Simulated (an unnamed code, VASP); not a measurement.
## PbI2 in VASP and in the unnamed code

POSCAR

```
PbI2
1.0
    4.5640816926      0.0000000000      0.0000000000
   -2.2820408463      3.9526106907      0.0000000000
    0.0000000000      0.0000000000      7.0475121411
Pb I
1 2
Direct
    0.0000000000      0.0000000000      0.0000000000
    0.3333333333      0.6666666667      0.2667068022
    0.6666666667      0.3333333333      0.7332931978
```

INCAR.step1

```
  PREC = Accurate
  ENCUT = 400
  EDIFF = 1E-5
  ISMEAR = 0
  SIGMA = 0.01
  LREAL = False
  LASPH = True
  NELM = 120
  ALGO = Normal
  ISIF = 2
  LWAVE = True
  LCHARG = False
  GGA = PE
  NBANDS = 21
  GGA_COMPAT = False
```

The input INCAR.step2:

```
  PREC = Accurate
  ENCUT = 400
  EDIFF = 1E-6
  ISMEAR = 0
  SIGMA = 0.01
  LREAL = False
  LASPH = True
  NELM = 120
  ALGO = Normal
  ISIF = 2
  LWAVE = False
  LCHARG = False
  GGA = PE
  LHFCALC = True
  AEXX = 0.75
  HFSCREEN = 0.5
  PRECFOCK = Normal
  ISTART = 1
  NBANDS = 21
  GGA_COMPAT = False
```

Contents of KPOINTS:

```
Automatic mesh
0
Gamma
  6 6 2
```

Input for the unnamed code:

```yaml
crystal:
  lattice:
    - [4.5640816926, 0.0, 0.0]
    - [-2.2820408463, 3.9526106907, 0.0]
    - [0.0, 0.0, 7.0475121411]
  atoms:
    - { symbol: Pb, position: [0.0, 0.0, 0.0] }
    - { symbol: I, position: [0.3333333333, 0.6666666667, 0.2667068022] }
    - { symbol: I, position: [0.6666666667, 0.3333333333, 0.7332931978] }
kpoints:
  mp_grid: { grid: [6, 6, 2] }
hamiltonian:
  xc: { exchange: pbe, correlation: pbe, exx: { coeff: 0.75, omega: 0.5 } }
scf:
  occupations: { method: fixed }
  n_extra_bands: 4
output:
  forces: true
  stress: true
  eigenvalues: true
```

Alike in both runs: task single point; functional PBE-based screened hybrid with a share of 0.75 of exact exchange and HFSCREEN = 0.5; k mesh 6 × 6 × 2; no spin polarisation.

|  | VASP | unnamed code |
| --- | --- | --- |
| version | VASP 6.6.1 | unnamed code |
| potentials or method | VASP PAW PBE potentials, release 64 (Pb_d, I) | plane waves |
| plane-wave cutoff (eV) | 400 | 420 |
| occupations | gaussian, width 0.01 eV | fixed |
| valence electrons in the cell | 28 | 48 |

|  | VASP | unnamed code | unnamed code less VASP |
| --- | --- | --- | --- |
| gap on the k mesh at the Fermi level (eV) | 3.17 | 3.18 | +0.010 |
| pressure (GPa) | 0.1 | 0.2 | +0.07 |
| traceless stress, the component that is largest in VASP (GPa) | -0.21 | -0.20 | +0.010 |
| rms of the force components (eV/Å) | 0.084 | 0.080 | -0.0042 |

VASP's potentials were made for PBE, not for PBE-based screened hybrid. Atom by atom the forces differ by 0.004 eV/Å (rms over components). VASP's potentials hold 28 valence electrons a cell and the unnamed code's 48, so a difference there can come from the potentials and not from the codes. The unnamed code's warnings: stress exchange threshold loose, stress scf threshold loose.

The k mesh is coarse, so the values compare programs but aren't converged. Spin-orbit coupling is off throughout.

Cost of the runs:

- unnamed code: 38 s of wall time on 4 threads of an Arm Neoverse V1, started by `dft run input.yaml --threads 4 --pin off --max-ram 3686MiB --backend cpu --events-out ev --progress --plain --runs-dir out`.

Each run was timed once on a shared host, so it is rough. A run may also have computed things that aren't shown. The unnamed code was a development build.
